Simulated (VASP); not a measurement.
Write the native input for VASP 6.6.1 that does the following.

- Task: single point
- Functional: r2SCAN
- Dispersion: rVV10
- Potentials or basis: VASP PAW PBE potentials, release 64 (Na_pv, F)
- Cutoff: 660 eV
- k mesh: 4 × 8 × 8
- Occupations: fermi-dirac, width 0.03 eV
- Spin: no spin polarisation
- Dipole correction: no
- Further INCAR settings: ALGO = Normal; EDIFF = 1e-06; NBANDS = 38

The system is NaF.

```
Na F
1.0
     9.14186    0.00000    0.00000
     0.00000    3.23221    0.00000
     0.00000    0.00000    3.23203
Na F
4 4
Direct
  0.87500 0.25000 0.25000
  0.12500 0.75000 0.75000
  0.62500 0.75000 0.75000
  0.37500 0.25000 0.25000
  0.62500 0.25000 0.25000
  0.37500 0.75000 0.75000
  0.87500 0.75000 0.75000
  0.12500 0.25000 0.25000
```

These files were run (other wordings do the same):

POSCAR

```
NaF
1.0
    9.1418584013      0.0000000000      0.0000000000
    0.0000000000      3.2322076870      0.0000000000
    0.0000000000      0.0000000000      3.2320318705
Na F
4 4
Direct
    0.8750000000      0.2500000000      0.2500000000
    0.1250000000      0.7500000000      0.7500000000
    0.6250000000      0.7500000000      0.7500000000
    0.3750000000      0.2500000000      0.2500000000
    0.6250000000      0.2500000000      0.2500000000
    0.3750000000      0.7500000000      0.7500000000
    0.8750000000      0.7500000000     -0.2500000000
    0.1250000000      0.2500000000      1.2500000000
```

INCAR.step1

```
SYSTEM = NaF
  ALGO = Normal
  EDIFF = 1E-5
  ENCUT = 660
  GGA = PE
  GGA_COMPAT = .FALSE.
  ISMEAR = -1
  LASPH = .TRUE.
  LCHARG = .FALSE.
  LREAL = .FALSE.
  LWAVE = .TRUE.
  NBANDS = 38
  NELM = 120
  PREC = Accurate
  SIGMA = 0.03
```

INCAR.step2

```
SYSTEM = NaF
  ALGO = Normal
  BPARAM = 11.95
  CPARAM = 0.0093
  EDIFF = 1E-6
  ENCUT = 660
  GGA_COMPAT = .FALSE.
  ISIF = 2
  ISMEAR = -1
  ISTART = 1
  IVDW_NL = 2
  LASPH = .TRUE.
  LCHARG = .FALSE.
  LMIXTAU = .TRUE.
  LREAL = .FALSE.
  LUSE_VDW = .TRUE.
  LWAVE = .FALSE.
  METAGGA = R2SCAN
  NBANDS = 38
  NELM = 120
  PREC = Accurate
  SIGMA = 0.03
```

KPOINTS

```
k-points
0
G
  4 8 8
  0 0 0
```

Potentials or basis: VASP PAW PBE potentials, release 64 (Na_pv, F).

Launch:

```console
$ cat potpaw_PBE.64/Na_pv/POTCAR potpaw_PBE.64/F/POTCAR > POTCAR
$ cp INCAR.step1 INCAR
$ mpirun -np 1 vasp_std > vasp.out
$ cp INCAR.step2 INCAR
$ mpirun -np 1 vasp_std > vasp.out
```

Results of the run:

```
Pressure               : -1.0 GPa
Band gap on the k mesh : 7.33 eV
```

Caveat: the PAW data sets were made with another functional, which shifts forces and pressure a little.

Run time: 29 min on 1 thread of Intel Xeon 8259CL, on a shared host, peak memory 0.66 GiB.
